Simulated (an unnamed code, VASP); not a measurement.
# One calculation of CoSi2, two programs

File INCAR:

```
PREC = Accurate ; ENCUT = 520
EDIFF = 1E-6 ; ISMEAR = 0
SIGMA = 0.15 ; LREAL = False
LASPH = True ; NELM = 100
ALGO = Normal ; ISIF = 2
LWAVE = False ; LCHARG = True
GGA = PS ; LELF = True
LVHAR = True ; NBANDS = 16
```

Contents of KPOINTS:

```
Automatic mesh
0
Gamma
  16 16 16
```

POSCAR

```
CoSi2
1.0
    0.0000000000      2.5765663528      2.5765663528
    2.6562539720     -0.0796876192      2.6562539720
    2.6562539720      2.6562539720     -0.0796876192
Co Si
1 2
Direct
    0.0000000000      0.0000000000      0.0000000000
    0.2500000000      0.2500000000      0.2500000000
    0.7500000000      0.7500000000      0.7500000000
```

Input for the unnamed code:

```yaml
crystal:
  lattice:
    - [0.0, 2.5765663528, 2.5765663528]
    - [2.656253972, -0.0796876192, 2.656253972]
    - [2.656253972, 2.656253972, -0.0796876192]
  atoms:
    - { symbol: Co, position: [0.0, 0.0, 0.0] }
    - { symbol: Si, position: [0.25, 0.25, 0.25] }
    - { symbol: Si, position: [0.75, 0.75, 0.75] }
basis:
  ecutwfc: 420
kpoints:
  mp_grid: { grid: [16, 16, 16] }
hamiltonian:
  xc: pbesol
scf:
  occupations: { method: gaussian, width: 0.15 }
output:
  forces: true
  stress: true
  eigenvalues: true
```

Change from the starting cell: strain -0.0600 x Voigt [0, 0, 0, 1, 0, 0], atoms carried along.

Alike in both runs: task single point; functional PBEsol; k mesh 16 × 16 × 16; occupations gaussian, width 0.15 eV; no spin polarisation.

```csv
,VASP,unnamed code
version,VASP 6.6.1,unnamed code
potentials or method,"VASP PAW PBE potentials, release 64 (Co, Si)","scalar-relativistic, plane waves, PAW"
plane-wave cutoff (eV),520,420
valence electrons in the cell,17,25
```

|  | VASP | unnamed code | unnamed code less VASP |
| --- | --- | --- | --- |
| gap on the k mesh at the Fermi level (eV) | none | none | - |
| pressure (GPa) | 0.8 | 0.7 | -0.05 |
| traceless stress, the component that is largest in VASP (GPa) | 9.43 | 9.42 | -0.015 |
| rms of the force components (eV/Å) | 0.274 | 0.272 | -0.0022 |

VASP's potentials were made for PBE, not for PBEsol. Atom by atom the forces differ by 0.002 eV/Å (rms over components). A gap of «none» marks a metal or a gap that the smearing closes. The functional is the same, so the differences come from potentials, cutoffs and numerics. VASP's potentials hold 17 valence electrons a cell and the unnamed code's 25, so a difference there can come from the potentials and not from the codes.

Time and hardware:

- unnamed code: 11 s of wall time on 1 thread of an Intel Xeon 6975P-C (Granite Rapids), started by `dft run input.yaml --threads 1 --pin off --max-ram 2560MiB --backend cpu --events-out ev --progress --plain --runs-dir out`.

Each run was timed once on a shared host, so it is rough. A run may also have computed things that aren't shown. The unnamed code was a development build. These times show the scale of the cost.
